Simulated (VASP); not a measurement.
Set up this calculation in VASP 6.6.1, as the native input.

```
Task                   : single point
Functional             : PBE
Dispersion             : D3(BJ)
Potentials or basis    : VASP PAW PBE potentials, release 64 (Ga_d, Sb)
Cutoff                 : 400 eV
k mesh                 : 6 × 6 × 1
Occupations            : gaussian, width 0.05 eV
Spin                   : no spin polarisation
Dipole correction      : yes
Further INCAR settings : ALGO = Normal; EDIFF = 1e-06; NBANDS = 26; NELMDL = -8
```

The structure of GaSb lies in POSCAR:

```
GaSb
1.0
    4.3491655207      0.0000000000      0.0000000000
   -2.1745827604      3.7664878262      0.0000000000
    0.0000000000      0.0000000000     18.9102906451
Ga Sb
2 2
Direct
    0.3333333333      0.6666666667      0.2752546442
    0.6666666667      0.3333333333      0.5161364692
    0.6666666667      0.3333333333      0.2379656709
    0.3333333333      0.6666666667      0.4788474959
```

These files were run (other wordings do the same):

INCAR

```
PREC     = Accurate       # precision mode
ENCUT    = 400            # plane-wave cutoff, eV
EDIFF    = 1E-6           # SCF threshold, eV
ISMEAR   = 0              # smearing method
SIGMA    = 0.05           # smearing width, eV
LREAL    = F              # projectors in reciprocal space
LASPH    = T              # aspherical terms in the spheres
NELM     = 120            # most SCF steps
ALGO     = Normal         # electronic algorithm
ISIF     = 2              # what is computed and relaxed
LWAVE    = F              # write WAVECAR
LCHARG   = F              # write CHGCAR
LDIPOL   = T            
IDIPOL   = 3            
DIPOL    = 0.5 0.5 0.377
GGA      = PE             # functional
IVDW     = 12             # dispersion correction
NBANDS   = 26             # bands
GGA_COMPAT= F            
NELMDL   = -8
```

KPOINTS

```
regular mesh
0
Gamma
  6 6 1
```

Potentials or basis: VASP PAW PBE potentials, release 64 (Ga_d, Sb).

Run with:

```console
$ cat potpaw_PBE.64/Ga_d/POTCAR potpaw_PBE.64/Sb/POTCAR > POTCAR
$ mpirun -np 1 vasp_std > vasp.out
```

Results of the run:

The largest force is 0.219 eV/Å and the band gap on the k mesh is 0.14 eV. The dispersion energy per atom is -0.189 eV.

Caveat: semilocal functionals underestimate gaps, and a narrow one can read as zero; spin-orbit coupling is left out, which moves the levels of the heavy elements.

Wall time 53 s on 1 thread of Intel Xeon 8481C, on a shared host, peak memory 0.3 GiB.
